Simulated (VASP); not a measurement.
# B (R-3m) in VASP: further runs

The runs below take B through single point, with r2SCAN.

Everything below comes from runs of VASP 6.6.1. Logs are shortened: lines on timing, memory, paths and dates and some standing lists are left out, and cuts for length are marked.

## Step 1: The cell of the first run

Symmetry: R-3m, No. 166, trigonal system. The conventional cell has a = 2.352 Å, b = 2.352 Å, c = 3.943 Å, α = 90.00°, β = 90.00°, γ = 120.00°. B (site symmetry -3m) has 12 B at 1.89 to 2.35 Å within 2.5 Å.

## Step 2: Single point, r2SCAN

POSCAR reads:

```
B
1.0
    1.1759381221      0.6789281914      1.3141759092
   -1.1759381221      0.6789281914      1.3141759092
    0.0000000000     -1.3578563827      1.3141759093
B
1
Direct
    0.0000000000      0.0000000000      0.0000000000
```

INCAR.step1 reads:

```
SYSTEM = B
PREC = Accurate
ENCUT = 550
ISMEAR = 0
SIGMA = 0.1
LREAL = .FALSE.
LASPH = .TRUE.
NELM = 120
NBANDS = 8
GGA = PE
ALGO = Normal
EDIFF = 1E-5
LWAVE = .TRUE.
LCHARG = .FALSE.
GGA_COMPAT = .FALSE.
```

INCAR.step2 reads:

```
SYSTEM = B
PREC = Accurate
ENCUT = 550
EDIFF = 1E-6
ISMEAR = 0
SIGMA = 0.1
LREAL = .FALSE.
LASPH = .TRUE.
NELM = 120
ALGO = Normal
ISIF = 2
LWAVE = .FALSE.
LCHARG = .FALSE.
METAGGA = R2SCAN
LMIXTAU = .TRUE.
NBANDS = 8
ISTART = 1
GGA_COMPAT = .FALSE.
```

KPOINTS reads:

```
regular mesh
0
G
  9 9 9
  0 0 0
```

Potentials or basis: VASP PAW PBE potentials, release 64 (B).

Launch:

```console
cat potpaw_PBE.64/B/POTCAR > POTCAR
cp INCAR.step1 INCAR
mpirun -np 1 vasp_std > vasp.out
cp INCAR.step2 INCAR
mpirun -np 1 vasp_std > vasp.out
```

OUTCAR:

```text
SYSTEM = B
   PREC = Accurate
   ENCUT = 550
   EDIFF = 1E-6
   ISMEAR = 0
   LREAL = .FALSE.
   LASPH = .TRUE.
   NELM = 120
   ISIF = 2
   METAGGA = R2SCAN
   ISTART = 1

 ion  position               nearest neighbor table
   1  0.000  0.000  0.000-

  LATTYP: Found a trigonal (rhomboedric) cell.
 ALAT       =     1.8896645936
 COS(alpha) =     0.2254856235

  Lattice vectors:

 A1 = (   1.1759381221,   0.6789281914,   1.3141759092)
 A2 = (  -1.1759381221,   0.6789281914,   1.3141759092)
 A3 = (   0.0000000000,  -1.3578563827,   1.3141759093)

Analysis of symmetry for initial positions (statically):
=====================================================================
 Subroutine PRICEL returns:
 Original cell was already a primitive cell.

 Routine SETGRP: Setting up the symmetry group for a
 trigonal (rhombohedral) supercell.

 Subroutine GETGRP returns: Found 12 space group operations
 (whereof 12 operations were pure point group operations)
 out of a pool of 12 trial point group operations.

The static configuration has the point symmetry D_3d.

Analysis of symmetry for dynamics (positions and initial velocities):
=====================================================================
 Subroutine PRICEL returns:
 Original cell was already a primitive cell.

 Routine SETGRP: Setting up the symmetry group for a
 trigonal (rhombohedral) supercell.

 Subroutine GETGRP returns: Found 12 space group operations
 (whereof 12 operations were pure point group operations)
 out of a pool of 12 trial point group operations.

The dynamic configuration has the point symmetry D_3d.

 Subroutine INISYM returns: Found 12 space group operations
 (whereof 12 operations are pure point group operations),
 and found     1 'primitive' translations

----------------------------------------------------------------------------------------

                                     Primitive cell

  volume of cell :       6.2953

  direct lattice vectors                    reciprocal lattice vectors
     1.175938122  0.678928191  1.314175909     0.425192440  0.245484970  0.253644380
    -1.175938122  0.678928191  1.314175909    -0.425192440  0.245484970  0.253644380
     0.000000000 -1.357856383  1.314175909     0.000000000 -0.490969940  0.253644380

  length of vectors
     1.889664594  1.889664594  1.889664594     0.552618271  0.552618271  0.552618271

[... 78 lines left out ...]
   EDIFF  = 0.1E-05   stopping-criterion for ELM
   LREAL  =      F    real-space projection
   EDIFFG = 0.1E-04   stopping-criterion for IOM
   NSW    =      0    number of steps for IOM
   IBRION =     -1    ionic relax: 0-MD 1-quasi-New 2-CG
   NFREE  =      0    steps in history (QN), initial steepest desc. (CG)
   ISIF   =      2    stress and relaxation
   ISYM   =      2    0-nonsym 1-usesym 2-fastsym
   POTIM  = 0.5000    time-step for ionic-motion
   TEBEG  =    0.0;   TEEND  =   0.0 temperature during run
   PSTRESS=    0.0 pullay stress
   NELECT =       3.0000    total number of electrons
   NUPDOWN=      -1.0000    fix difference up-down
   EMIN   =  10.00;   EMAX   =-10.00  energy-range for DOS
   EFERMI =   0.00;   METHOD = LEGACY
   ISMEAR =     0;   SIGMA  =   0.10  broadening in eV -4-tet -1-fermi 0-gaus
   EFERMI_NEDOS =   21; number of points for ismear=-14 and -15
   IALGO  =     38    algorithm
   IMIX   =      4    mixing-type and parameters
     AMIX     =   0.40;   BMIX     =  1.00
     AMIX_MAG =   1.60;   BMIX_MAG =  1.00
  volume/ion in A,a.u.               =       6.30        42.48
  Fermi-wavevector in a.u.,A,eV,Ry     =   1.278726  2.416442 22.247440  1.635141
  Thomas-Fermi vector in A             =   2.411252
   LORBIT       =      0    0 simple, 1 ext, 2 COOP (PROOUT), +10 PAW based schemes
   METAGGA = R2SCAN    functional components
   LHFCALC =     F    Hartree Fock is set to
   AEXX    =    0.0000 exact exchange contribution
   IVDW    =     0    specifies the selected vdW correction
   LEPSILON=     F    determine dielectric tensor
   LRPA    =     F    only Hartree local field effects (RPA)
 non-spin polarized calculation
 Gauss-broadening in eV      SIGMA  =   0.10
  energy-cutoff  :      550.00
  volume of cell :        6.30
 maximum number of plane-waves:       197
   NGX =  7   NGY =  7   NGZ =  7

 number of electron       3.0000000 magnetization

 Free energy of the ion-electron system (eV)
  ---------------------------------------------------
  ext. energy  EPLUGINS =         0.00000000
  ---------------------------------------------------
  free energy    TOTEN  =        -6.19550768 eV

  energy without entropy =       -6.19282847  energy(sigma->0) =       -6.19416808

 E-fermi :   8.7231     XC(G=0): -13.6337

 val. band max:        8.6804010525   @ k =  -0.3333  -0.4444   0.1111
 cond. band min:       8.7234103538   @ k =  -0.1111   0.3333   0.1111
 fundamental gap:      0.0430093013
 Fermi energy:         8.7231385883

 k-point     1 :       0.0000    0.0000    0.0000
  band No.  band energies     occupation
      1      -9.7551      2.00000
      2      23.2561      0.00000
      3      23.2561      0.00000
      4      26.3129      0.00000
      5      35.5730      0.00000
      6      35.5730      0.00000
      7      45.7583      0.00000
      8      54.7935      0.00000
[... 243 lines left out ...]
 k-point    24 :       0.4444    0.4444    0.0000
  band No.  band energies     occupation
      1       1.9196      2.00000
      2       9.9859      0.00000
      3      12.1855      0.00000
      4      20.4063      0.00000
      5      25.6969      0.00000
      6      41.2453      0.00000
      7      51.8843      0.00000
      8      56.9690      0.00000

 [... further k-points ...]

------------------------ aborting loop because EDIFF is reached ----------------------------------------

  FORCE on cell =-STRESS in cart. coord.  units (eV):
  Direction    XX          YY          ZZ          XY          YZ          ZX
  --------------------------------------------------------------------------------------
  -------------------------------------------------------------------------------------
  Total        0.0128216      0.0128216      0.0029391      0.0000000     -0.0000000     -0.0000000
  in kB        3.2631632      3.2631632      0.7480180      0.0000000     -0.0000000     -0.0000000
  external PRESSURE =       2.4247814 kB  Pullay stress =       0.0000000 kB

 VOLUME and BASIS-vectors are now :
 -----------------------------------------------------------------------------
  energy-cutoff  :      550.00
  volume of cell :        6.30
      direct lattice vectors                 reciprocal lattice vectors
     1.175938122  0.678928191  1.314175909     0.425192440  0.245484970  0.253644380
    -1.175938122  0.678928191  1.314175909    -0.425192440  0.245484970  0.253644380
     0.000000000 -1.357856383  1.314175909     0.000000000 -0.490969940  0.253644380

 POSITION                                       TOTAL-FORCE (eV/Angst)
 -----------------------------------------------------------------------------------
      0.00000      0.00000      0.00000        -0.000000      0.000000     -0.000000
 -----------------------------------------------------------------------------------
    total drift:                                0.000000     -0.000000      0.000000

  FREE ENERGIE OF THE ION-ELECTRON SYSTEM (eV)
  ---------------------------------------------------
  free  energy   TOTEN  =        -6.1955076824 eV

  energy  without entropy=       -6.1928284678  energy(sigma->0) =       -6.19416808
```

OUTCAR.step1:

```text
SYSTEM = B
   PREC = Accurate
   ENCUT = 550
   ISMEAR = 0
   LREAL = .FALSE.
   LASPH = .TRUE.
[... 481 lines left out ...]
 POSITION                                       TOTAL-FORCE (eV/Angst)
 -----------------------------------------------------------------------------------
      0.00000      0.00000      0.00000         0.000000      0.000000     -0.000000
 -----------------------------------------------------------------------------------
    total drift:                               -0.000000     -0.000000      0.000000

  FREE ENERGIE OF THE ION-ELECTRON SYSTEM (eV)
  ---------------------------------------------------
  free  energy   TOTEN  =        -5.6696245915 eV

  energy  without entropy=       -5.6672326941  energy(sigma->0) =       -5.66842864
```

It took 15 s on 1 thread of AMD EPYC 7R13, shared host; peak memory 0.08 GiB.

Results:

```yaml
Free_energy: -6.1955 eV
Pressure: 0.2 GPa
Band_gap_on_the_k_mesh: zero (an odd number of electrons rules out a gap without spin polarisation)
```

Caveat: the k points lie up to 0.39 Å⁻¹ apart, too coarse for converged energies and pressures of a metal; the PAW data sets were made with another functional, which shifts forces and pressure a little.

## Step 3: Single point, r2SCAN

This run uses another cell than the first one, of 6.72 Å³/atom.

POSCAR reads:

```
B
1.0
    1.1451651497      0.6611614075      1.4787851279
   -1.1451651497      0.6611614075      1.4787851279
    0.0000000000     -1.3223228149      1.4787851279
B
1
Direct
    0.0000000000      0.0000000000      0.0000000000
```

INCAR.step1 reads:

```
SYSTEM = B
ALGO = Normal
EDIFF = 1E-5
ENCUT = 550
GGA = PE
GGA_COMPAT = .FALSE.
ISMEAR = 0
LASPH = .TRUE.
LCHARG = .FALSE.
LREAL = .FALSE.
LWAVE = .TRUE.
NBANDS = 8
NELM = 120
PREC = Accurate
SIGMA = 0.1
```

INCAR.step2 reads:

```
SYSTEM = B
ALGO = Normal
EDIFF = 1E-6
ENCUT = 550
GGA_COMPAT = .FALSE.
ISIF = 2
ISMEAR = 0
ISTART = 1
LASPH = .TRUE.
LCHARG = .FALSE.
LMIXTAU = .TRUE.
LREAL = .FALSE.
LWAVE = .FALSE.
METAGGA = R2SCAN
NBANDS = 8
NELM = 120
PREC = Accurate
SIGMA = 0.1
```

KPOINTS reads:

```
k-points
0
G
  9 9 9
  0 0 0
```

Potentials or basis: VASP PAW PBE potentials, release 64 (B).

Launch:

```console
cat potpaw_PBE.64/B/POTCAR > POTCAR
cp INCAR.step1 INCAR
mpirun -np 1 vasp_std > vasp.out
cp INCAR.step2 INCAR
mpirun -np 1 vasp_std > vasp.out
```

Wall time 24 s (1 thread of AMD EPYC 7R13, shared host); peak memory 0.08 GiB.

Results (log left out):

| Property | Result |
| --- | --- |
| Free energy | -5.9824 eV |
| Pressure | -23.0 GPa |
| Band gap on the k mesh | zero (an odd number of electrons rules out a gap without spin polarisation) |

Stress tensor (GPa, compression positive):
```
 -3.49   0.00   0.00
  0.00  -3.49   0.00
  0.00   0.00 -62.11
```

Levels at points of the mesh, in eV from the Fermi level:
```csv
k point,band 1,band 2,band 3,band 4
"(0.00, 0.00, 0.00)",-19.04,13.28,13.28,16.81
```

Caveat: the k points lie up to 0.39 Å⁻¹ apart, too coarse for converged energies and pressures of a metal; the PAW data sets were made with another functional, which shifts forces and pressure a little.

## Step 4: Single point, r2SCAN

POSCAR reads:

```
B
1.0
    1.3146712942      0.7590258256      2.4379002952
   -1.3146712942      0.7590258256      2.4379002952
    0.0000000000     -1.5180516513      2.4379002952
B
2
Direct
    0.2275400000      0.2275400000      0.2275400000
    0.7724600000      0.7724600000      0.7724600000
```

INCAR.step1 reads:

```
ALGO = Normal ; EDIFF = 1E-5
ENCUT = 550 ; GGA = PE
GGA_COMPAT = F ; ISMEAR = 0
LASPH = T ; LCHARG = F
LREAL = F ; LWAVE = T
NBANDS = 10 ; NELM = 120
PREC = Accurate ; SIGMA = 0.1
```

INCAR.step2 reads:

```
ALGO = Normal ; EDIFF = 1E-6
ENCUT = 550 ; GGA_COMPAT = F
ISIF = 2 ; ISMEAR = 0
ISTART = 1 ; LASPH = T
LCHARG = F ; LMIXTAU = T
LREAL = F ; LWAVE = F
METAGGA = R2SCAN ; NBANDS = 10
NELM = 120 ; PREC = Accurate
SIGMA = 0.1
```

KPOINTS reads:

```
k-points
0
Gamma
  9 9 9
```

Launch:

```console
cat potpaw_PBE.64/B/POTCAR > POTCAR
cp INCAR.step1 INCAR
mpirun -np 1 vasp_std > vasp.out
cp INCAR.step2 INCAR
mpirun -np 1 vasp_std > vasp.out
```

Wall time 2.1 min (1 thread of AMD EPYC 7R13, shared host); peak memory 0.11 GiB.

Results (log left out):

```yaml
Free_energy: -11.9220 eV
Pressure: -3.5 GPa
Largest_force: 1.451 eV/Å
Band_gap_on_the_k_mesh: zero (bands 3 and 4 overlap by 7.90 eV)
```

Forces in eV/Å, atoms in the order of the input:
```
B    0.000  0.000  1.451
B    0.000  0.000 -1.451
```

Stress tensor (GPa, compression positive):
```
  5.68   0.00   0.00
  0.00   5.68   0.00
  0.00   0.00 -21.76
```

Levels at points of the mesh, in eV from the Fermi level:
| k point | band 1 | band 2 | band 3 | band 4 | band 5 | band 6 | band 7 |
| --- | --- | --- | --- | --- | --- | --- | --- |
| (0.00, 0.00, 0.00) | -16.18 | 1.89 | 4.06 | 4.06 | 7.75 | 12.86 | 12.86 |

Caveat: the cell stands under tension; the PAW data sets were made with another functional, which shifts forces and pressure a little.

## Step 5: Overview

```csv
cell,gap on the mesh (eV),pressure (GPa)
"a = 1.890 Å, angles 77.0°, 1 atom, atomic positions A",none,0.2
"a = 1.984 Å, angles 70.5°, 1 atom, atomic positions A",none,-23.0
"a = 2.872 Å, angles 54.5°, 2 atoms, atomic positions B",none,-3.5
```

Alike in all rows: task single point; level r2SCAN; potentials or basis VASP PAW PBE potentials, release 64 (B); no spin polarisation; k mesh 9 × 9 × 9; cutoff (eV) 550; smearing gaussian 0.1 eV.

Caveats: some runs use coarse meshes; the PAW data sets were made with another functional, which shifts forces and pressure a little; the cell stands under tension (at least some runs).

Absolute energies hang on the potentials; compare differences alone.
